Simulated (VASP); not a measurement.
**ZrO2: single point with LDA**

ZrO2:

```xyz
6
Lattice="-1.9854 1.9854 5.2898 1.9854 -1.9854 5.2898 1.9854 1.9854 -5.2898" Properties=species:S:1:pos:R:3 pbc="T T T"
Zr    0.0000    0.0000    0.0000
Zr    0.0000    1.9854    2.6449
O     0.0000    0.0000    8.4492
O     0.0000    0.0000    2.1304
O     0.0000    1.9854    4.7754
O     0.0000    1.9854    0.5145
```

| Item | Value |
| --- | --- |
| Program | VASP 6.6.1 |
| Task | single point |
| Functional | LDA |
| Potentials or basis | VASP PAW LDA potentials, release 64 (Zr_sv, O) |
| Cutoff | 600 eV |
| k mesh | 8 × 8 × 8 |
| Occupations | gaussian, width 0.02 eV |
| Spin | no spin polarisation |

```json
{"Pressure": "0.5 GPa", "Largest force": "0.011 eV/Å", "Band gap on the k mesh": "3.89 eV (least direct gap 4.11 eV)"}
```

Forces in eV/Å, atoms in the order of the input:
```
Zr   0.000  0.000  0.000
Zr   0.000  0.000  0.000
O    0.000  0.000 -0.011
O    0.000  0.000  0.011
O    0.000  0.000  0.011
O    0.000  0.000 -0.011
```

Levels at points of the mesh, in eV from the valence-band top:
| k point | band 21 | band 22 | band 23 | band 24 | band 25 | band 26 | band 27 | band 28 |
| --- | --- | --- | --- | --- | --- | --- | --- | --- |
| (0.00, 0.00, 0.00) | -0.34 | -0.34 | -0.24 | -0.24 | 3.89 | 5.06 | 5.55 | 6.52 |
| (0.50, 0.00, 0.00) | -1.39 | -0.70 | -0.55 | -0.23 | 5.40 | 5.44 | 5.98 | 6.07 |
| (0.50, 0.50, 0.00) | -1.41 | -1.41 | -0.09 | -0.09 | 5.38 | 5.38 | 5.62 | 5.62 |
| (0.50, 0.50, 0.50) | -0.63 | -0.63 | 0.00 | 0.00 | 4.43 | 4.43 | 6.47 | 6.47 |

It took 7.2 min on 1 thread of Intel Xeon 8259CL (shared host), peak memory 0.36 GiB.

A k mesh can miss the band edges.
